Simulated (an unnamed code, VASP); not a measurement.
# One calculation of MgF2, two programs

File INCAR:

```
SYSTEM = MgF2
PREC = Accurate ; ENCUT = 840
EDIFF = 1E-6 ; ISMEAR = -1
SIGMA = 0.02 ; LREAL = .FALSE.
LASPH = .TRUE. ; NELM = 120
ALGO = Normal ; ISIF = 2
LWAVE = .FALSE. ; LCHARG = .FALSE.
GGA = PE ; NBANDS = 19
GGA_COMPAT = .FALSE.
```

Contents of KPOINTS:

```
regular mesh
0
G
  10 10 10
  0 0 0
```

POSCAR

```
MgF2
1.0
    0.0000000000      2.3946352630      2.3946352630
    2.3946352630      0.0000000000      2.3946352630
    2.3946352630      2.3946352630      0.0000000000
Mg F
1 2
Direct
    0.0000000000      0.0000000000      0.0000000000
    0.2500000000      0.2500000000      0.2500000000
    0.7500000000      0.7500000000      0.7500000000
```

Input for the unnamed code:

```yaml
crystal:
  lattice:
    - [0.0, 2.394635263, 2.394635263]
    - [2.394635263, 0.0, 2.394635263]
    - [2.394635263, 2.394635263, 0.0]
  atoms:
    - { symbol: Mg, position: [0.0, 0.0, 0.0] }
    - { symbol: F, position: [0.25, 0.25, 0.25] }
    - { symbol: F, position: [0.75, 0.75, 0.75] }
kpoints:
  mp_grid: { grid: [10, 10, 10] }
  band_path:
    path:
      - [0.0, 0.0, 0.0]
      - [0.5, 0.0, 0.5]
      - [0.625, 0.25, 0.625]
      - [0.375, 0.375, 0.75]
      - [0.5, 0.5, 0.5]
      - [0.5, 0.25, 0.75]
      - [0.0, 0.5, 0.5]
    npoints: 1
hamiltonian:
  xc: pbe
scf:
  occupations: { method: fermi_dirac, width: 0.02 }
  n_extra_bands: 4
output:
  forces: true
  stress: true
  eigenvalues: true
```

Change from the starting cell: hydrostatic strain -2.7%.

Alike in both runs: task single point; functional PBE; k mesh 10 × 10 × 10; occupations fermi-dirac, width 0.02 eV; no spin polarisation.

|  | VASP | unnamed code |
| --- | --- | --- |
| version | VASP 6.6.1 | unnamed code |
| potentials or method | VASP PAW PBE potentials, release 64 (Mg_sv, F) | plane waves, PAW |
| plane-wave cutoff (eV) | 840 | 420 |
| valence electrons in the cell | 24 | 24 |

```tsv
	VASP	unnamed code	unnamed code less VASP
gap on the k mesh at the Fermi level (eV)	7.08	7.09	+0.013
pressure (GPa)	17.8	17.6	-0.16
```

Run times:

- unnamed code: 1.5 s of wall time on 4 threads (processor not recorded), started by `dft run input.yaml --threads 4 --pin off --max-ram 3686MiB --backend cpu --events-out ev --progress --plain --runs-dir out`.

Each time is that of a single run on a shared host, so it is rough. A run may also have computed things that aren't shown. The unnamed code was a development build. These times show the scale of the cost.
